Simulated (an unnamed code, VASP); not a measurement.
# Two plane-wave programs on InP

Contents of POSCAR:

```
InP
1.0
    0.0000000000      2.9537876370      2.9537876370
    2.8536542361      0.0000000000      2.9537876370
    2.8536542361      2.9537876370      0.0000000000
In P
1 1
Direct
    0.0000000000      0.0000000000      0.0000000000
    0.2500000000      0.2500000000      0.2500000000
```

The input INCAR.step1:

```
SYSTEM = InP
  PREC = Accurate
  ENCUT = 520
  EDIFF = 1E-5
  ISMEAR = 0
  SIGMA = 0.01
  LREAL = .FALSE.
  LASPH = .TRUE.
  NELM = 60
  ALGO = Normal
  ISIF = 2
  LWAVE = .TRUE.
  LCHARG = .FALSE.
  GGA = PE
  NBANDS = 16
  KPAR = 4
```

File INCAR.step2:

```
SYSTEM = InP
  PREC = Accurate
  ENCUT = 520
  EDIFF = 1E-6
  ISMEAR = 0
  SIGMA = 0.01
  LREAL = .FALSE.
  LASPH = .TRUE.
  NELM = 60
  ALGO = Normal
  ISIF = 2
  LWAVE = .FALSE.
  LCHARG = .FALSE.
  GGA = PE
  LHFCALC = .TRUE.
  HFSCREEN = 0.2079
  PRECFOCK = Normal
  ISTART = 1
  NBANDS = 16
  KPAR = 4
```

Contents of KPOINTS:

```
Automatic mesh
0
G
  6 6 6
  0 0 0
```

Input for the unnamed code:

```yaml
crystal:
  lattice:
    - [0.0, 2.953787637, 2.953787637]
    - [2.8536542361, 0.0, 2.953787637]
    - [2.8536542361, 2.953787637, 0.0]
  atoms:
    - { symbol: In, position: [0.0, 0.0, 0.0] }
    - { symbol: P, position: [0.25, 0.25, 0.25] }
kpoints:
  mp_grid: { grid: [6, 6, 6] }
  band_path:
    path:
      - [0.0, 0.0, 0.0]
      - [-0.5, -0.5, 0.0]
      - [-0.375, -0.375, 0.25]
      - [-0.375, 0.0, 0.375]
      - [0.0, 0.0, 0.5]
      - [-0.5, -0.25, 0.25]
    npoints: 1
hamiltonian:
  xc: hse06
scf:
  occupations: { method: fixed }
  n_extra_bands: 4
output:
  forces: true
  stress: true
  eigenvalues: true
```

Change from the starting cell: uniaxial_x strain -3.4%.

Alike in both runs: task single point; functional HSE06; k mesh 6 × 6 × 6; no spin polarisation.

|  | VASP | unnamed code |
| --- | --- | --- |
| version | VASP 6.6.1 | unnamed code |
| potentials or method | VASP PAW PBE potentials, release 64 (In_d, P) | plane waves, PAW |
| plane-wave cutoff (eV) | 520 | 420 |
| occupations | gaussian, width 0.01 eV | fixed |
| valence electrons in the cell | 18 | 18 |

VASP gave:

```
gap on the k mesh at the Fermi level (eV)                     : 1.45
pressure (GPa)                                                : 2.1
traceless stress, the component that is largest in VASP (GPa) : 0.98
```

Problem. Estimate the unnamed code's values.

Solution. gap on the k mesh at the Fermi level (eV): 1.45; pressure (GPa): 2.3; traceless stress, the component that is largest in VASP (GPa): 0.98.

The unnamed code's warnings: stress exchange threshold loose, stress scf threshold loose.
